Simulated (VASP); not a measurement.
Wanted: the native input for a VASP 6.6.1 run.

```
Task                   : relaxation of cell and atoms
Functional             : r2SCAN
Potentials or basis    : VASP PAW PBE potentials, release 64 (Al)
Cutoff                 : 550 eV
k mesh                 : 9 × 9 × 5
Occupations            : methfessel-paxton, width 0.1 eV
Spin                   : no spin polarisation
Dipole correction      : no
Further INCAR settings : ALGO = Normal; EDIFF = 1e-07; IBRION = 2; EDIFFG = -0.01; NSW = 60; ISIF = 3
```

The system is Al.

```xyz
2
Lattice="2.8600 0.0000 0.0000 -1.4300 2.4768 0.0000 0.0000 0.0000 4.6704" Properties=species:S:1:pos:R:3 pbc="T T T"
Al    0.0000    1.6512    1.1676
Al    1.4300    0.8256    3.5028
```

This isn't the form of Al at room conditions, which is fcc.

The input as run:

POSCAR

```
Al
1.0
    2.8600000000      0.0000000000      0.0000000000
   -1.4300000000      2.4768326548      0.0000000000
    0.0000000000      0.0000000000      4.6703800000
Al
2
Direct
    0.3333333333      0.6666666667      0.2500000000
    0.6666666667      0.3333333333      0.7500000000
```

INCAR.step1

```
SYSTEM = Al
PREC = Accurate ; ENCUT = 550
ISMEAR = 1 ; SIGMA = 0.1
LREAL = .FALSE. ; LASPH = .TRUE.
NELM = 120 ; GGA = PE
ALGO = Normal ; EDIFF = 1E-5
LWAVE = .TRUE. ; LCHARG = .FALSE.
GGA_COMPAT = .FALSE. ; IBRION = 2
ISIF = 3 ; EDIFFG = -0.005
NELMIN = 4 ; NSW = 100
```

INCAR.step2

```
SYSTEM = Al
PREC = Accurate ; ENCUT = 550
EDIFF = 1E-7 ; ISMEAR = 1
SIGMA = 0.1 ; LREAL = .FALSE.
LASPH = .TRUE. ; NELM = 120
ALGO = Normal ; ISIF = 3
LWAVE = .FALSE. ; LCHARG = .FALSE.
METAGGA = R2SCAN ; LMIXTAU = .TRUE.
IBRION = 2 ; NSW = 60
EDIFFG = -0.01 ; ISTART = 1
GGA_COMPAT = .FALSE. ; NELMIN = 4
```

KPOINTS

```
regular mesh
0
G
  9 9 5
  0 0 0
```

Potentials or basis: VASP PAW PBE potentials, release 64 (Al).

The run is started by

```sh
$ cat potpaw_PBE.64/Al/POTCAR > POTCAR
$ cp INCAR.step1 INCAR
$ mpirun -np 1 vasp_std > vasp.out
$ cp INCAR.step2 INCAR
$ mpirun -np 1 vasp_std > vasp.out
```

Results of the run:

```yaml
Relaxed_volume: 16.09 Å³/atom
Relaxed_cell: a = 2.783 Å, b = 2.783 Å, c = 4.799 Å, α = 90.00°, β = 90.00°, γ = 120.00°
Space_group_after_relaxing_to_0.1_Å: P6_3/mmc (No. 194)
Energy_gained_by_relaxing: 16.0 meV/atom
Ionic_steps: 13
Pressure_after_relaxing: 0.0 GPa
Band_gap_on_the_k_mesh: zero (bands 3 and 4 overlap by 4.93 eV)
```

Caveat: the PAW data sets were made with another functional, which shifts forces and pressure a little.

Wall time 4.7 min on 1 thread of Intel Xeon 8481C (shared host), peak memory 0.15 GiB.
